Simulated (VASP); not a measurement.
Set up this calculation in VASP 6.6.1, as the native input.

- Task: single point
- Functional: PBEsol
- Potentials or basis: VASP PAW PBE potentials, release 64 (Ca_sv)
- Cutoff: 500 eV
- k mesh: 11 × 11 × 11
- Occupations: methfessel-paxton, width 0.1 eV
- Spin: no spin polarisation
- Dipole correction: no
- Further INCAR settings: ALGO = Normal; EDIFF = 1e-06; NBANDS = 11

The structure of Ca lies in POSCAR:

```
Ca
1.0
   -2.2848000000      2.2848000000      2.1530180700
    2.2848000000     -2.2848000000      2.1530180700
    2.2848000000      2.2848000000     -2.1530180700
Ca
1
Direct
    0.0000000000      0.0000000000      0.0000000000
```

These files were run (other wordings do the same):

INCAR

```
SYSTEM = Ca
ALGO     = Normal         ! electronic algorithm
EDIFF    = 1E-6           ! SCF threshold, eV
ENCUT    = 500            ! plane-wave cutoff, eV
GGA      = PS             ! functional
GGA_COMPAT= .False.      
ISIF     = 2              ! what is computed and relaxed
ISMEAR   = 1              ! smearing method
LASPH    = .True.         ! aspherical terms in the spheres
LCHARG   = .False.        ! write CHGCAR
LREAL    = .False.        ! projectors in reciprocal space
LWAVE    = .False.        ! write WAVECAR
NBANDS   = 11             ! bands
NELM     = 120            ! most SCF steps
PREC     = Accurate       ! precision mode
SIGMA    = 0.1            ! smearing width, eV
```

KPOINTS

```
k-points
0
Gamma
  11 11 11
  0 0 0
```

Potentials or basis: VASP PAW PBE potentials, release 64 (Ca_sv).

Command:

```bash
$ cat potpaw_PBE.64/Ca_sv/POTCAR > POTCAR
$ mpirun -np 1 vasp_std > vasp.out
```

Results of the run:

* Pressure: -1.5 GPa
* Band gap on the k mesh: zero (bands 5 and 6 overlap by 0.40 eV)

Caveat: the PAW data sets were made with another functional, which shifts forces and pressure a little.

It took 32 s on 1 thread of Intel Xeon 8481C (shared host), peak memory 0.19 GiB.
